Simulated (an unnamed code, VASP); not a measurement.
CdI2: VASP beside the unnamed code

POSCAR

```
CdI2
1.0
    4.0346582919      0.0000000000      0.0000000000
   -2.0173291460      3.4941165764      0.0000000000
    0.0000000000      0.0000000000      6.5502738899
Cd I
1 2
Direct
    0.0000000000      0.0000000000      0.0000000000
    0.3333333333      0.6666666667      0.2684123245
    0.6666666667      0.3333333333      0.7315876755
```

The input INCAR.step1:

```
  PREC = Accurate
  ENCUT = 550
  ISMEAR = 0
  SIGMA = 0.01
  LREAL = False
  LASPH = True
  NELM = 120
  NBANDS = 20
  GGA = PE
  ALGO = Normal
  EDIFF = 1E-5
  LWAVE = True
  LCHARG = False
  GGA_COMPAT = False
```

Contents of INCAR.step2:

```
  PREC = Accurate
  ENCUT = 550
  EDIFF = 1E-6
  ISMEAR = 0
  SIGMA = 0.01
  LREAL = False
  LASPH = True
  NELM = 120
  ALGO = Normal
  ISIF = 2
  LWAVE = False
  LCHARG = True
  METAGGA = R2SCAN
  LMIXTAU = True
  LELF = True
  LVHAR = True
  NBANDS = 20
  ISTART = 1
  GGA_COMPAT = False
```

File KPOINTS:

```
regular mesh
0
Gamma
  12 12 4
```

Input for the unnamed code:

```yaml
crystal:
  lattice:
    - [4.0346582919, 0.0, 0.0]
    - [-2.017329146, 3.4941165764, 0.0]
    - [0.0, 0.0, 6.5502738899]
  atoms:
    - { symbol: Cd, position: [0.0, 0.0, 0.0] }
    - { symbol: I, position: [0.3333333333, 0.6666666667, 0.2684123245] }
    - { symbol: I, position: [0.6666666667, 0.3333333333, 0.7315876755] }
kpoints:
  mp_grid: { grid: [12, 12, 4] }
  band_path:
    path:
      - [0.0, 0.0, 0.0]
      - [0.5, 0.0, 0.0]
      - [0.3333333333, 0.3333333333, 0.0]
      - [0.0, 0.0, 0.5]
      - [0.5, 0.0, 0.5]
      - [0.3333333333, 0.3333333333, 0.5]
      - [-0.044271, 0.044271, 0.380208]
      - [0.0, 0.4375, 0.354167]
    npoints: 1
hamiltonian:
  xc: r2scan
scf:
  occupations: { method: fixed }
  n_extra_bands: 4
output:
  forces: true
  stress: true
  eigenvalues: true
```

Change from the starting cell: hydrostatic strain -5.0%.

Alike in both runs: task single point; functional r2SCAN; k mesh 12 × 12 × 4; no spin polarisation.

|  | VASP | unnamed code |
| --- | --- | --- |
| version | VASP 6.6.1 | unnamed code |
| potentials or method | VASP PAW PBE potentials, release 64 (Cd, I) | plane waves, PAW |
| plane-wave cutoff (eV) | 550 | 500 |
| occupations | gaussian, width 0.01 eV | fixed |
| valence electrons in the cell | 26 | 54 |

The unnamed code gave:

- gap on the k mesh at the Fermi level (eV): 2.53
- pressure (GPa): 6.0
- traceless stress, the component that is largest in VASP (GPa): -0.80
- rms of the force components (eV/Å): 0.003

Problem. Which values does VASP return?

Solution. gap on the k mesh at the Fermi level (eV): 2.52; pressure (GPa): 6.2; traceless stress, the component that is largest in VASP (GPa): -0.80; rms of the force components (eV/Å): 0.014.

VASP's potentials were made for PBE, not for r2SCAN. Atom by atom the forces differ by 0.016 eV/Å (rms over components). VASP's potentials hold 26 valence electrons a cell and the unnamed code's 54, so a difference there can come from the potentials and not from the codes.

Spin-orbit coupling is off throughout.

Cost of the runs:

- unnamed code: 9.2 s of wall time on 4 threads of an Arm Neoverse V1, started by `dft run input.yaml --threads 4 --pin off --max-ram 4608MiB --backend cpu --events-out ev --progress --plain --runs-dir out`.

Each run was timed once on a shared host, so it is rough. A time includes anything else that the run computed. The unnamed code was a development build.
